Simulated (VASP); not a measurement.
# TiN (Fm-3m) in VASP: single point with PBE

Aim: the single point of TiN with PBE.

Everything below comes from runs of VASP 6.6.1. Logs are shortened: lines on timing, memory, paths and dates and some standing lists are left out, and cuts for length are marked.

## Step 1: The cell of the first run

The structure is cubic, space group Fm-3m (No. 225). Conventional cell: a = 4.247 Å, b = 4.247 Å, c = 4.247 Å, α = 90.00°, β = 90.00°, γ = 90.00°. Ti (site symmetry m-3m) has 6 N at 2.12 Å within 2.8 Å. Within 2.8 Å of N (site symmetry m-3m) lie 6 Ti at 2.12 Å.

## Step 2: Single point, PBE

File INCAR:

```
SYSTEM = TiN
PREC = Accurate ; ENCUT = 600
EDIFF = 1E-6 ; ISMEAR = 0
SIGMA = 0.1 ; LREAL = .False.
LASPH = .True. ; NELM = 120
ALGO = Normal ; ISIF = 2
LWAVE = .False. ; LCHARG = .False.
GGA = PE ; NBANDS = 16
GGA_COMPAT = .False.
```

File KPOINTS:

```
regular mesh
0
Gamma
  18 18 18
  0 0 0
```

File POSCAR:

```
TiN
1.0
    0.0000000000      2.1233522643      2.1233522643
    2.1233522643      0.0000000000      2.1233522643
    2.1233522643      2.1233522643      0.0000000000
Ti N
1 1
Direct
    0.0000000000      0.0000000000      0.0000000000
    0.5000000000      0.5000000000      0.5000000000
```

Potentials or basis: VASP PAW PBE potentials, release 64 (Ti_sv, N).

The run is started by

```console
cat potpaw_PBE.64/Ti_sv/POTCAR potpaw_PBE.64/N/POTCAR > POTCAR
mpirun -np 1 vasp_std > vasp.out
```

OUTCAR:

```text
SYSTEM = TiN
   PREC = Accurate
   ENCUT = 600
   EDIFF = 1E-6
   ISMEAR = 0
   LREAL = .False.
   LASPH = .True.
   NELM = 120
   ISIF = 2
   GGA = PE

 ion  position               nearest neighbor table
   1  0.000  0.000  0.000-   2 2.12   2 2.12   2 2.12   2 2.12   2 2.12   2 2.12
   2  0.500  0.500  0.500-   1 2.12   1 2.12   1 2.12   1 2.12   1 2.12   1 2.12

  LATTYP: Found a face centered cubic cell.
 ALAT       =     4.2467045286

  Lattice vectors:

 A1 = (   0.0000000000,   2.1233522643,   2.1233522643)
 A2 = (   2.1233522643,   0.0000000000,   2.1233522643)
 A3 = (   2.1233522643,   2.1233522643,   0.0000000000)

Analysis of symmetry for initial positions (statically):
=====================================================================
 Subroutine PRICEL returns:
 Original cell was already a primitive cell.

 Routine SETGRP: Setting up the symmetry group for a
 face centered cubic supercell.

 Subroutine GETGRP returns: Found 48 space group operations
 (whereof 48 operations were pure point group operations)
 out of a pool of 48 trial point group operations.

The static configuration has the point symmetry O_h .

Analysis of symmetry for dynamics (positions and initial velocities):
=====================================================================
 Subroutine PRICEL returns:
 Original cell was already a primitive cell.

 Routine SETGRP: Setting up the symmetry group for a
 face centered cubic supercell.

 Subroutine GETGRP returns: Found 48 space group operations
 (whereof 48 operations were pure point group operations)
 out of a pool of 48 trial point group operations.

The dynamic configuration has the point symmetry O_h .

 Subroutine INISYM returns: Found 48 space group operations
 (whereof 48 operations are pure point group operations),
 and found     1 'primitive' translations

----------------------------------------------------------------------------------------

                                     Primitive cell

  volume of cell :      19.1468

  direct lattice vectors                    reciprocal lattice vectors
     0.000000000  2.123352264  2.123352264    -0.235476707  0.235476707  0.235476707
     2.123352264  0.000000000  2.123352264     0.235476707 -0.235476707  0.235476707
     2.123352264  2.123352264  0.000000000     0.235476707  0.235476707 -0.235476707

  length of vectors
     3.002873570  3.002873570  3.002873570     0.407857621  0.407857621  0.407857621

  position of ions in fractional coordinates (direct lattice)
     0.000000000  0.000000000  0.000000000
     0.500000000  0.500000000  0.500000000

  ion indices of the primitive-cell ions
   primitive index   ion index
                 1           1
                 2           2

----------------------------------------------------------------------------------------

 KPOINTS: regular mesh

Automatic generation of k-mesh.
 Grid dimensions read from file:
 generate k-points for:   18   18   18

 Generating k-lattice:

  Cartesian coordinates                     Fractional coordinates (reciprocal lattice)
    -0.013082039  0.013082039  0.013082039     0.055555556  0.000000000  0.000000000
     0.013082039 -0.013082039  0.013082039     0.000000000  0.055555556  0.000000000
     0.013082039  0.013082039 -0.013082039     0.000000000  0.000000000  0.055555556

  Length of vectors
     0.022658757  0.022658757  0.022658757

  Shift w.r.t. Gamma in fractional coordinates (k-lattice)
     0.000000000  0.000000000  0.000000000

 Subroutine IBZKPT returns following result:
 ===========================================

 Found    195 irreducible k-points:

 Following reciprocal coordinates:
            Coordinates               Weight
  0.000000  0.000000  0.000000      1.000000
  0.055556  0.000000  0.000000      8.000000
  0.111111  0.000000  0.000000      8.000000
  0.166667  0.000000  0.000000      8.000000
  0.222222  0.000000  0.000000      8.000000
  0.277778  0.000000  0.000000      8.000000
[... 16 lines left out ...]
 -0.277778  0.055556  0.000000     24.000000
 -0.222222  0.055556  0.000000     24.000000
 [... further k-points ...]
   k-points           NKPTS =    195   k-points in BZ     NKDIM =    195   number of bands    NBANDS=     16
   number of dos      NEDOS =    301   number of ions     NIONS =      2
   total plane-waves  NPLWV =  13824
   dimension x,y,z NGX =    24 NGY =   24 NGZ =   24
   dimension x,y,z NGXF=    48 NGYF=   48 NGZF=   48
   ions per type =               1   1
   NGX,Y,Z   is equivalent  to a cutoff of  13.29, 13.29, 13.29 a.u.
   NGXF,Y,Z  is equivalent  to a cutoff of  26.57, 26.57, 26.57 a.u.
 SYSTEM =  TiN
   PREC   = accura    normal or accurate (medium, high low for compatibility)
   ISTART =      0    job   : 0-new  1-cont  2-samecut
   ICHARG =      2    charge: 1-file 2-atom 10-const
   ISPIN  =      1    spin polarized calculation?
   LNONCOLLINEAR =      F non collinear calculations
   LSORBIT =      F    spin-orbit coupling
   LASPH  =      T    aspherical Exc in radial PAW
   ENCUT  =  600.0 eV  44.10 Ry    6.64 a.u.   6.00  6.00  6.00*2*pi/ulx,y,z
   NELM   =    120;   NELMIN=  2; NELMDL= -5     # of ELM steps
   EDIFF  = 0.1E-05   stopping-criterion for ELM
   LREAL  =      F    real-space projection
   EDIFFG = 0.1E-04   stopping-criterion for IOM
   NSW    =      0    number of steps for IOM
   IBRION =     -1    ionic relax: 0-MD 1-quasi-New 2-CG
   NFREE  =      0    steps in history (QN), initial steepest desc. (CG)
   ISIF   =      2    stress and relaxation
   ISYM   =      2    0-nonsym 1-usesym 2-fastsym
   POTIM  = 0.5000    time-step for ionic-motion
   TEBEG  =    0.0;   TEEND  =   0.0 temperature during run
   PSTRESS=    0.0 pullay stress
   NELECT =      17.0000    total number of electrons
   NUPDOWN=      -1.0000    fix difference up-down
   EMIN   =  10.00;   EMAX   =-10.00  energy-range for DOS
   EFERMI =   0.00;   METHOD = LEGACY
   ISMEAR =     0;   SIGMA  =   0.10  broadening in eV -4-tet -1-fermi 0-gaus
   EFERMI_NEDOS =   21; number of points for ismear=-14 and -15
   IALGO  =     38    algorithm
   IMIX   =      4    mixing-type and parameters
     AMIX     =   0.40;   BMIX     =  1.00
     AMIX_MAG =   1.60;   BMIX_MAG =  1.00
  volume/ion in A,a.u.               =       9.57        64.60
  Fermi-wavevector in a.u.,A,eV,Ry     =   1.573472  2.973431 33.685507  2.475815
  Thomas-Fermi vector in A             =   2.674752
   LORBIT       =      0    0 simple, 1 ext, 2 COOP (PROOUT), +10 PAW based schemes
   GGA     = PE    functional components
   LHFCALC =     F    Hartree Fock is set to
   AEXX    =    0.0000 exact exchange contribution
   IVDW    =     0    specifies the selected vdW correction
   LEPSILON=     F    determine dielectric tensor
   LRPA    =     F    only Hartree local field effects (RPA)
 non-spin polarized calculation
 Gauss-broadening in eV      SIGMA  =   0.10
  energy-cutoff  :      600.00
  volume of cell :       19.15
 maximum number of plane-waves:       650
   NGX = 11   NGY = 11   NGZ = 11

 number of electron      17.0000002 magnetization

 Free energy of the ion-electron system (eV)
  ---------------------------------------------------
  ext. energy  EPLUGINS =         0.00000000
  ---------------------------------------------------
  free energy    TOTEN  =       -19.63989884 eV

  energy without entropy =      -19.63562235  energy(sigma->0) =      -19.63776059

 E-fermi :  11.4023     XC(G=0): -13.0005

 val. band max:       11.3716081516   @ k =  -0.1667   0.1111   0.0000
 cond. band min:      11.4069219589   @ k =   0.1111   0.0556   0.0000
 fundamental gap:      0.0353138073
 Fermi energy:        11.4023448551

 k-point     1 :       0.0000    0.0000    0.0000
  band No.  band energies     occupation
      1     -46.4746      2.00000
      2     -22.4572      2.00000
      3     -22.4572      2.00000
      4     -22.4572      2.00000
      5      -5.6798      2.00000
      6       9.3613      2.00000
[... 8 lines left out ...]
     15      24.5642      0.00000
     16      31.0957      0.00000

 k-point     2 :       0.0556    0.0000    0.0000
  band No.  band energies     occupation
      1     -46.4718      2.00000
      2     -22.4774      2.00000
      3     -22.4589      2.00000
      4     -22.4589      2.00000
      5      -5.6198      2.00000
      6       8.9982      2.00000
[... 8 lines left out ...]
     15      24.6109      0.00000
     16      31.0119      0.00000

 k-point     3 :       0.1111    0.0000    0.0000
  band No.  band energies     occupation
      1     -46.4636      2.00000
      2     -22.5349      2.00000
      3     -22.4638      2.00000
      4     -22.4638      2.00000
      5      -5.4446      2.00000
      6       8.2177      2.00000
[... 8 lines left out ...]
     15      24.6791      0.00000
     16      30.7388      0.00000

 k-point     4 :       0.1667    0.0000    0.0000
  band No.  band energies     occupation
      1     -46.4510      2.00000
      2     -22.6220      2.00000
      3     -22.4711      2.00000
      4     -22.4711      2.00000
      5      -5.1676      2.00000
      6       7.2921      2.00000
[... 8 lines left out ...]
     15      24.6160      0.00000
     16      30.1911      0.00000

 k-point     5 :       0.2222    0.0000    0.0000
  band No.  band energies     occupation
      1     -46.4355      2.00000
      2     -22.7271      2.00000
      3     -22.4802      2.00000
      4     -22.4802      2.00000
      5      -4.8103      2.00000
      6       6.3366      2.00000
[... 8 lines left out ...]
     15      24.3884      0.00000
     16      29.3720      0.00000

 k-point     6 :       0.2778    0.0000    0.0000
  band No.  band energies     occupation
      1     -46.4190      2.00000
      2     -22.8371      2.00000
      3     -22.4898      2.00000
      4     -22.4898      2.00000
      5      -4.4028      2.00000
      6       5.4212      2.00000
[... 8 lines left out ...]
     15      24.2047      0.00000
     16      28.4058      0.00000

 k-point     7 :       0.3333    0.0000    0.0000
  band No.  band energies     occupation
      1     -46.4034      2.00000
      2     -22.9388      2.00000
      3     -22.4987      2.00000
      4     -22.4987      2.00000
      5      -3.9848      2.00000
      6       4.6036      2.00000
[... 8 lines left out ...]
     15      24.2948      0.00000
     16      27.4524      0.00000

 k-point     8 :       0.3889    0.0000    0.0000
  band No.  band energies     occupation
      1     -46.3907      2.00000
      2     -23.0204      2.00000
      3     -22.5060      2.00000
      4     -22.5060      2.00000
      5      -3.6087      2.00000
      6       3.9414      2.00000
[... 8 lines left out ...]
     15      24.6228      0.00000
     16      26.6481      0.00000

 k-point     9 :       0.4444    0.0000    0.0000
  band No.  band energies     occupation
      1     -46.3823      2.00000
      2     -23.0732      2.00000
      3     -22.5108      2.00000
      4     -22.5108      2.00000
      5      -3.3391      2.00000
      6       3.5009      2.00000
[... 8 lines left out ...]
     15      24.9594      0.00000
     16      26.1066      0.00000
[... 172 lines left out ...]
 k-point    19 :       0.5000    0.0556    0.0000
  band No.  band energies     occupation
      1     -46.3785      2.00000
      2     -23.0820      2.00000
      3     -22.5236      2.00000
      4     -22.5169      2.00000
      5      -3.2750      2.00000
      6       3.4314      2.00000
[... 8 lines left out ...]
     15      25.0003      0.00000
     16      25.8649      0.00000

 k-point    20 :      -0.4444    0.0556    0.0000
  band No.  band energies     occupation
      1     -46.3795      2.00000
      2     -23.0760      2.00000
      3     -22.5269      2.00000
      4     -22.5125      2.00000
      5      -3.3057      2.00000
      6       3.4793      2.00000
[... 8 lines left out ...]
     15      24.9467      0.00000
     16      25.8845      0.00000

 k-point    21 :      -0.3889    0.0556    0.0000
  band No.  band energies     occupation
      1     -46.3860      2.00000
      2     -23.0353      2.00000
      3     -22.5264      2.00000
      4     -22.5052      2.00000
      5      -3.5138      2.00000
      6       3.8112      2.00000
[... 8 lines left out ...]
     15      24.6749      0.00000
     16      26.2286      0.00000

 k-point    22 :      -0.3333    0.0556    0.0000
  band No.  band energies     occupation
      1     -46.3973      2.00000
      2     -22.9643      2.00000
      3     -22.5222      2.00000
      4     -22.4958      2.00000
      5      -3.8478      2.00000
      6       4.3761      2.00000
[... 8 lines left out ...]
     15      24.3433      0.00000
     16      26.8314      0.00000

 k-point    23 :      -0.2778    0.0556    0.0000
  band No.  band energies     occupation
      1     -46.4119      2.00000
      2     -22.8707      2.00000
      3     -22.5147      2.00000
      4     -22.4854      2.00000
      5      -4.2443      2.00000
      6       5.1083      2.00000
[... 8 lines left out ...]
     15      24.1835      0.00000
     16      27.5969      0.00000

 k-point    24 :      -0.2222    0.0556    0.0000
  band No.  band energies     occupation
      1     -46.4281      2.00000
      2     -22.7652      2.00000
      3     -22.5047      2.00000
      4     -22.4754      2.00000
      5      -4.6481      2.00000
      6       5.9460      2.00000
[... 8 lines left out ...]
     15      24.3129      0.00000
     16      28.4201      0.00000

 [... further k-points ...]

------------------------ aborting loop because EDIFF is reached ----------------------------------------

  FORCE on cell =-STRESS in cart. coord.  units (eV):
  Direction    XX          YY          ZZ          XY          YZ          ZX
  --------------------------------------------------------------------------------------
  -------------------------------------------------------------------------------------
  Total        0.0433816      0.0433816      0.0433816      0.0000000     -0.0000000      0.0000000
  in kB        3.6301099      3.6301099      3.6301099      0.0000000     -0.0000000      0.0000000
  external PRESSURE =       3.6301099 kB  Pullay stress =       0.0000000 kB

 VOLUME and BASIS-vectors are now :
 -----------------------------------------------------------------------------
  energy-cutoff  :      600.00
  volume of cell :       19.15
      direct lattice vectors                 reciprocal lattice vectors
     0.000000000  2.123352264  2.123352264    -0.235476707  0.235476707  0.235476707
     2.123352264  0.000000000  2.123352264     0.235476707 -0.235476707  0.235476707
     2.123352264  2.123352264  0.000000000     0.235476707  0.235476707 -0.235476707

 POSITION                                       TOTAL-FORCE (eV/Angst)
 -----------------------------------------------------------------------------------
      0.00000      0.00000      0.00000        -0.000000     -0.000000      0.000000
      2.12335      2.12335      2.12335         0.000000      0.000000     -0.000000
 -----------------------------------------------------------------------------------
    total drift:                                0.000000     -0.000000     -0.000000

  FREE ENERGIE OF THE ION-ELECTRON SYSTEM (eV)
  ---------------------------------------------------
  free  energy   TOTEN  =       -19.6398988400 eV

  energy  without entropy=      -19.6356223473  energy(sigma->0) =      -19.63776059
```

It took 29 s on 1 thread of Intel Xeon 8481C, shared host; peak memory 0.19 GiB.

Results:

| Item | Value |
| --- | --- |
| Free energy | -19.6399 eV |
| Pressure | 0.4 GPa |
| Band gap on the k mesh | zero (an odd number of electrons rules out a gap without spin polarisation) |

Caveat: an odd number of electrons without spin polarisation forces a metal; a magnetic or distorted state may lie lower.

The gap in the log of VASP goes by the Fermi energy; the results here count the filled bands.